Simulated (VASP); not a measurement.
# Cr (Im-3m) in VASP: a series of runs

The runs below take Cr through relaxation of cell and atoms, single point, with LDA.

Program: VASP 6.6.1. These are calculated values, not measurements. Logs are shortened: lines on timing, memory, paths and dates and some standing lists are left out, and cuts for length are marked.

## Step 1: The cell of the first run

It takes space group Im-3m (No. 229, cubic). The conventional cell has a = 2.788 Å, b = 2.788 Å, c = 2.788 Å, α = 90.00°, β = 90.00°, γ = 90.00°. Cr (site symmetry m-3m) has 14 Cr at 2.41 to 2.79 Å within 3.2 Å.

## Step 2: Relaxation of cell and atoms, LDA

INCAR

```
SYSTEM = Cr
  ALGO = Normal
  EDIFF = 1E-6
  EDIFFG = -0.01
  ENCUT = 600
  GGA = CA
  IBRION = 2
  ISIF = 3
  ISMEAR = 0
  LASPH = .TRUE.
  LCHARG = .FALSE.
  LREAL = .FALSE.
  LWAVE = .FALSE.
  NELM = 80
  NSW = 50
  PREC = Accurate
  SIGMA = 0.05
```

KPOINTS

```
k-points
0
G
  22 22 22
  0 0 0
```

POSCAR

```
Cr
1.0
   -1.3942323889      1.3942323889      1.3942323889
    1.3942323889     -1.3942323889      1.3942323889
    1.3942323889      1.3942323889     -1.3942323889
Cr
1
Direct
    0.0000000000      0.0000000000      0.0000000000
```

Potentials or basis: VASP PAW LDA potentials, release 64 (Cr_pv).

The run is started by

```sh
$ cat potpaw_LDA.64/Cr_pv/POTCAR > POTCAR
$ mpirun -np 1 vasp_std > vasp.out
```

OUTCAR:

```text
SYSTEM = Cr
   EDIFF = 1E-6
   EDIFFG = -0.01
   ENCUT = 600
   GGA = CA
   IBRION = 2
   ISIF = 3
   ISMEAR = 0
   LASPH = .TRUE.
   LREAL = .FALSE.
   NELM = 80
   NSW = 50
   PREC = Accurate

 ion  position               nearest neighbor table
   1  0.000  0.000  0.000-

  LATTYP: Found a body centered cubic cell.
 ALAT       =     2.7884647778

  Lattice vectors:

 A1 = (  -1.3942323889,   1.3942323889,   1.3942323889)
 A2 = (   1.3942323889,  -1.3942323889,   1.3942323889)
 A3 = (   1.3942323889,   1.3942323889,  -1.3942323889)

Analysis of symmetry for initial positions (statically):
=====================================================================
 Subroutine PRICEL returns:
 Original cell was already a primitive cell.

 Routine SETGRP: Setting up the symmetry group for a
 body centered cubic supercell.

 Subroutine GETGRP returns: Found 48 space group operations
 (whereof 48 operations were pure point group operations)
 out of a pool of 48 trial point group operations.

The static configuration has the point symmetry O_h .

Analysis of symmetry for dynamics (positions and initial velocities):
=====================================================================
 Subroutine PRICEL returns:
 Original cell was already a primitive cell.

 Routine SETGRP: Setting up the symmetry group for a
 body centered cubic supercell.

 Subroutine GETGRP returns: Found 48 space group operations
 (whereof 48 operations were pure point group operations)
 out of a pool of 48 trial point group operations.

The dynamic configuration has the point symmetry O_h .

 Subroutine INISYM returns: Found 48 space group operations
 (whereof 48 operations are pure point group operations),
 and found     1 'primitive' translations

----------------------------------------------------------------------------------------

                                     Primitive cell

  volume of cell :      10.8409

  direct lattice vectors                    reciprocal lattice vectors
    -1.394232389  1.394232389  1.394232389     0.000000000  0.358620273  0.358620273
     1.394232389 -1.394232389  1.394232389     0.358620273  0.000000000  0.358620273
     1.394232389  1.394232389 -1.394232389     0.358620273  0.358620273  0.000000000

  length of vectors
     2.414881335  2.414881335  2.414881335     0.507165654  0.507165654  0.507165654

  position of ions in fractional coordinates (direct lattice)
     0.000000000  0.000000000  0.000000000

  ion indices of the primitive-cell ions
   primitive index   ion index
[... 75 lines left out ...]
   EDIFFG = -.1E-01   stopping-criterion for IOM
   NSW    =     50    number of steps for IOM
   IBRION =      2    ionic relax: 0-MD 1-quasi-New 2-CG
   NFREE  =      1    steps in history (QN), initial steepest desc. (CG)
   ISIF   =      3    stress and relaxation
   ISYM   =      2    0-nonsym 1-usesym 2-fastsym
   POTIM  = 0.5000    time-step for ionic-motion
   TEBEG  =    0.0;   TEEND  =   0.0 temperature during run
   PSTRESS=    0.0 pullay stress
   NELECT =      12.0000    total number of electrons
   NUPDOWN=      -1.0000    fix difference up-down
   EMIN   =  10.00;   EMAX   =-10.00  energy-range for DOS
   EFERMI =   0.00;   METHOD = LEGACY
   ISMEAR =     0;   SIGMA  =   0.05  broadening in eV -4-tet -1-fermi 0-gaus
   EFERMI_NEDOS =   21; number of points for ismear=-14 and -15
   IALGO  =     38    algorithm
   IMIX   =      4    mixing-type and parameters
     AMIX     =   0.40;   BMIX     =  1.00
     AMIX_MAG =   1.60;   BMIX_MAG =  1.00
  volume/ion in A,a.u.               =      10.84        73.16
  Fermi-wavevector in a.u.,A,eV,Ry     =   1.693480  3.200213 39.019803  2.867875
  Thomas-Fermi vector in A             =   2.774878
   LORBIT       =      0    0 simple, 1 ext, 2 COOP (PROOUT), +10 PAW based schemes
   GGA     = CA    functional components
   LHFCALC =     F    Hartree Fock is set to
   AEXX    =    0.0000 exact exchange contribution
   IVDW    =     0    specifies the selected vdW correction
   LEPSILON=     F    determine dielectric tensor
   LRPA    =     F    only Hartree local field effects (RPA)
 conjugate gradient relaxation of ions
 non-spin polarized calculation
 Gauss-broadening in eV      SIGMA  =   0.05
  energy-cutoff  :      600.00
  volume of cell :       10.84
 maximum number of plane-waves:       372
   NGX =  9   NGY =  9   NGZ =  9

 number of electron      12.0000008 magnetization

 Free energy of the ion-electron system (eV)
  ---------------------------------------------------
  ext. energy  EPLUGINS =         0.00000000
  ---------------------------------------------------
  free energy    TOTEN  =       -10.62729828 eV

  energy without entropy =      -10.62602275  energy(sigma->0) =      -10.62666052

 E-fermi :  11.7387     XC(G=0): -14.3778

 val. band max:       11.7274878399   @ k =  -0.1818   0.2273   0.0909
 cond. band min:      11.7458579383   @ k =  -0.4091   0.4545   0.2727
 fundamental gap:      0.0183700984
 Fermi energy:        11.7387315292

 k-point     1 :       0.0000    0.0000    0.0000
  band No.  band energies     occupation
      1     -30.5147      2.00000
      2     -30.5147      2.00000
      3     -30.5147      2.00000
      4       3.7273      2.00000
      5      10.7235      2.00000
      6      10.7235      2.00000
      7      10.7235      2.00000
      8      12.9018      0.00000
      9      12.9018      0.00000
     10      17.1140      0.00000
[... 287 lines left out ...]
 k-point    24 :       0.1364    0.0909    0.0000
  band No.  band energies     occupation
      1     -30.9147      2.00000
      2     -30.6169      2.00000
      3     -30.5457      2.00000
      4       5.3925      2.00000
      5      10.1812      2.00000
      6      10.3225      2.00000
      7      12.0145      0.00000
      8      12.4129      0.00000
      9      13.0491      0.00000
     10      17.1139      0.00000

 [... further k-points ...]
[... 5 lines left out ...]
  --------------------------------------------------------------------------------------
  -------------------------------------------------------------------------------------
  Total       -0.0010358     -0.0010358     -0.0010358      0.0000000      0.0000000      0.0000000
  in kB       -0.1530756     -0.1530756     -0.1530756      0.0000000      0.0000000      0.0000000
  external PRESSURE =      -0.1530756 kB  Pullay stress =       0.0000000 kB

 VOLUME and BASIS-vectors are now :
 -----------------------------------------------------------------------------
  energy-cutoff  :      600.00
  volume of cell :       10.84
      direct lattice vectors                 reciprocal lattice vectors
    -1.394232389  1.394232389  1.394232389     0.000000000  0.358620273  0.358620273
     1.394232389 -1.394232389  1.394232389     0.358620273  0.000000000  0.358620273
     1.394232389  1.394232389 -1.394232389     0.358620273  0.358620273  0.000000000

 POSITION                                       TOTAL-FORCE (eV/Angst)
 -----------------------------------------------------------------------------------
      0.00000      0.00000      0.00000         0.000000     -0.000000      0.000000
 -----------------------------------------------------------------------------------
    total drift:                                0.000000     -0.000000      0.000000

  FREE ENERGIE OF THE ION-ELECTRON SYSTEM (eV)
  ---------------------------------------------------
  free  energy   TOTEN  =       -10.6272982850 eV

  energy  without entropy=      -10.6260227495  energy(sigma->0) =      -10.62666052

 reached required accuracy - stopping structural energy minimisation
```

Run time: 32 s. Hardware: 1 thread of AMD EPYC 7R43 (Zen 3), shared host; peak memory 0.12 GiB.

What came out:

| Item | Value |
| --- | --- |
| Free energy | -10.6273 eV |
| Pressure after relaxing | 0.0 GPa |
| Band gap on the k mesh | zero (band 6 reaches 14.43 eV, above the bottom of band 7 at 10.72 eV) |

Final structure:
```
Cr
1.0
    -1.39423    1.39423    1.39423
     1.39423   -1.39423    1.39423
     1.39423    1.39423   -1.39423
Cr
1
Cartesian
  0.0000 0.0000 0.0000
```

Caveat: the relaxation stopped at its first step, so nothing moved; the run has no spin polarisation. Spin polarisation is off, so any magnetic state and its effect on volume and gap are missing.

## Step 3: Single point, LDA, collinear spin, ferromagnetic start

This run uses another cell than the first one: it holds 2 atoms, not 1.

INCAR

```
  ALGO = Normal
  EDIFF = 1E-6
  ENCUT = 520
  GGA = CA
  ISIF = 2
  ISMEAR = 0
  ISPIN = 2
  LASPH = T
  LCHARG = T
  LELF = T
  LMAXMIX = 4
  LORBIT = 11
  LREAL = F
  LVHAR = T
  LWAVE = F
  MAGMOM = 2 2
  NBANDS = 23
  NELM = 150
  PREC = Accurate
  SIGMA = 0.05
```

KPOINTS

```
k-points
0
Gamma
  12 12 12
```

POSCAR

```
Cr
1.0
    2.7884647778      0.0000000000      0.0000000000
    0.0000000000      2.7884647778      0.0000000000
    0.0000000000      0.0000000000      2.7884647778
Cr
2
Direct
    0.0000000000      0.0000000000      0.0000000000
    0.5000000000      0.5000000000      0.5000000000
```

Potentials or basis: VASP PAW LDA potentials, release 64 (Cr_pv).

The run is started by

```sh
$ cat potpaw_LDA.64/Cr_pv/POTCAR > POTCAR
$ mpirun -np 1 vasp_std > vasp.out
```

Wall time 82 s (1 thread of AMD EPYC 7R43 (Zen 3), shared host); peak memory 0.14 GiB.

Results (log left out):

```
Free energy                                           : -21.2625 eV
Pressure                                              : -0.3 GPa
Band gap on the k mesh                                : zero (filled and empty bands overlap)
Net moment                                            : 0.00 μB per cell
Valence electrons inside the program's atomic spheres : Cr 11.21
```

Levels at points of the mesh, in eV from the Fermi level:
Spin up:
| k point | band 10 | band 11 | band 12 | band 13 | band 14 | band 15 |
| --- | --- | --- | --- | --- | --- | --- |
| (0.00, 0.00, 0.00) | -1.09 | -1.09 | -1.09 | 1.09 | 1.09 | 2.61 |
| (0.50, 0.00, 0.00) | -2.15 | -0.53 | -0.53 | -0.53 | -0.53 | 0.65 |
| (0.50, 0.50, 0.00) | -2.79 | 1.12 | 1.12 | 1.29 | 1.29 | 1.47 |
| (0.50, 0.50, 0.50) | -2.56 | -2.56 | -2.56 | 1.54 | 1.54 | 1.54 |
Spin down:
```csv
k point,band 9,band 10,band 11,band 12,band 13,band 14,band 15,band 16
"(0.00, 0.00, 0.00)",-4.85,-1.09,-1.09,-1.09,1.09,1.09,2.61,2.61
"(0.50, 0.00, 0.00)",-2.15,-2.15,-0.53,-0.53,-0.53,-0.53,0.65,0.65
"(0.50, 0.50, 0.00)",-2.79,-2.79,1.12,1.12,1.29,1.29,1.47,1.47
"(0.50, 0.50, 0.50)",-2.56,-2.56,-2.56,-2.56,1.54,1.54,1.54,1.54
```

Caveat: the starting moments collapsed, and a magnetic state may lie lower.

## Step 4: Single point, LDA, collinear spin, antiferromagnetic start

This run uses another cell than the first one: it holds 2 atoms, not 1.

INCAR

```
SYSTEM = Cr
PREC = Accurate
ENCUT = 520
EDIFF = 1E-7
ISMEAR = 0
SIGMA = 0.05
LREAL = .False.
LASPH = .True.
NELM = 150
ALGO = Normal
ISIF = 2
LWAVE = .False.
LCHARG = .False.
ISPIN = 2
MAGMOM = 2 -2
LORBIT = 11
LMAXMIX = 4
NBANDS = 23
```

KPOINTS

```
regular mesh
0
Gamma
  12 12 12
  0 0 0
```

POSCAR is that of step 3.

The run is started by

```sh
$ cat potpaw_LDA.64/Cr_pv/POTCAR > POTCAR
$ mpirun -np 1 vasp_std > vasp.out
```

It took 1.9 min on 1 thread of AMD EPYC 7R43 (Zen 3), shared host; peak memory 0.14 GiB.

The run converged. Its results:

```yaml
Free_energy: -21.2625 eV
Pressure: -0.3 GPa
Band_gap_on_the_k_mesh: zero (filled and empty bands overlap)
Net_moment: 0.00 μB per cell
Valence_electrons_inside_the_program's_atomic_spheres: Cr 11.21
```

Levels at points of the mesh, in eV from the Fermi level:
Spin up:
| k point | band 9 | band 10 | band 11 | band 12 | band 13 | band 14 | band 15 | band 16 |
| --- | --- | --- | --- | --- | --- | --- | --- | --- |
| (0.00, 0.00, 0.00) | -4.85 | -1.09 | -1.09 | -1.09 | 1.09 | 1.09 | 2.61 | 2.61 |
| (0.50, 0.00, 0.00) | -2.15 | -2.15 | -0.53 | -0.53 | -0.53 | -0.53 | 0.65 | 0.65 |
| (0.50, 0.50, 0.00) | -2.79 | -2.79 | 1.12 | 1.12 | 1.29 | 1.29 | 1.47 | 1.47 |
| (0.50, 0.50, 0.50) | -2.56 | -2.56 | -2.56 | -2.56 | 1.54 | 1.54 | 1.54 | 1.54 |
Spin down:
```csv
k point,band 8,band 9,band 10,band 11,band 12,band 13,band 14,band 15,band 16,band 17
"(0.00, 0.00, 0.00)",-4.85,-4.85,-1.09,-1.09,-1.09,1.09,1.09,2.61,2.61,2.61
"(0.50, 0.00, 0.00)",-4.12,-2.15,-2.15,-0.53,-0.53,-0.53,-0.53,0.65,0.65,2.69
"(0.50, 0.50, 0.00)",-4.86,-2.79,-2.79,1.12,1.12,1.29,1.29,1.47,1.47,3.05
"(0.50, 0.50, 0.50)",-2.56,-2.56,-2.56,-2.56,-2.56,1.54,1.54,1.54,1.54,5.30
```

Caveat: the starting moments collapsed, and a magnetic state may lie lower.
